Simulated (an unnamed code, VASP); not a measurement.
# Mo: VASP beside the unnamed code

File INCAR:

```
PREC = Accurate ; ENCUT = 520
EDIFF = 1E-7 ; ISMEAR = -1
SIGMA = 0.1 ; LREAL = False
LASPH = True ; NELM = 100
ALGO = Normal ; ISIF = 2
LWAVE = False ; LCHARG = False
GGA = RE ; NBANDS = 28
```

Contents of KPOINTS:

```
Automatic mesh
0
Gamma
  9 9 14
```

POSCAR

```
Mo
1.0
    4.8644799994      0.0000000000      0.0000000000
   -2.4322399997      4.2127632557      0.0000000000
    0.0000000000      0.0000000000      2.6706608131
Mo
3
Direct
    0.0000000000      1.0000000000      0.0000000000
    0.3333333333      0.6666666667      0.5000000000
    0.6666666667      0.3333333333      0.5000000000
```

Input for the unnamed code:

```yaml
crystal:
  lattice:
    - [4.8644799994, 0.0, 0.0]
    - [-2.4322399997, 4.2127632557, 0.0]
    - [0.0, 0.0, 2.6706608131]
  atoms:
    - { symbol: Mo, position: [0.0, 1.0, 0.0] }
    - { symbol: Mo, position: [0.3333333333, 0.6666666667, 0.5] }
    - { symbol: Mo, position: [0.6666666667, 0.3333333333, 0.5] }
hamiltonian:
  xc: revpbe
  pseudopotentials:
    kind: paw
    paw:
      Mo: "pseudopotentials/Mo.paw"
basis:
  ecutwfc: 420
  fft_grid_basis: typed
kpoints:
  mp_grid: { grid: [9, 9, 14], shift: [0, 0, 0] }
magnetization:
  spin_polarized: false
scf:
  occupations: { method: fermi_dirac, width: 0.1 }
  lower_state_search: "off"
output:
  stress: true
  write_density: true
  write_potential: true
  elf: true
  volumetric_format: npy
```

Alike in both runs: task single point; functional revPBE; k mesh 9 × 9 × 14; occupations fermi-dirac, width 0.1 eV; no spin polarisation.

|  | VASP | unnamed code |
| --- | --- | --- |
| version | VASP 6.6.1 | unnamed code |
| potentials or method | VASP PAW PBE potentials, release 64 (Mo_sv) | plane waves (420 eV) with PAW, scalar-relativistic |
| plane-wave cutoff (eV) | 520 | 420 |
| valence electrons in the cell | 42 | 42 |

The unnamed code gave:

```
pressure (GPa)                                                : -20.4
traceless stress, the component that is largest in VASP (GPa) : -2.39
```

**Question.** Which values does VASP return?

**Answer.** Pressure (GPa): -20.1; traceless stress, the component that is largest in VASP (GPa): -2.33.

VASP's potentials were made for PBE, not for revPBE.
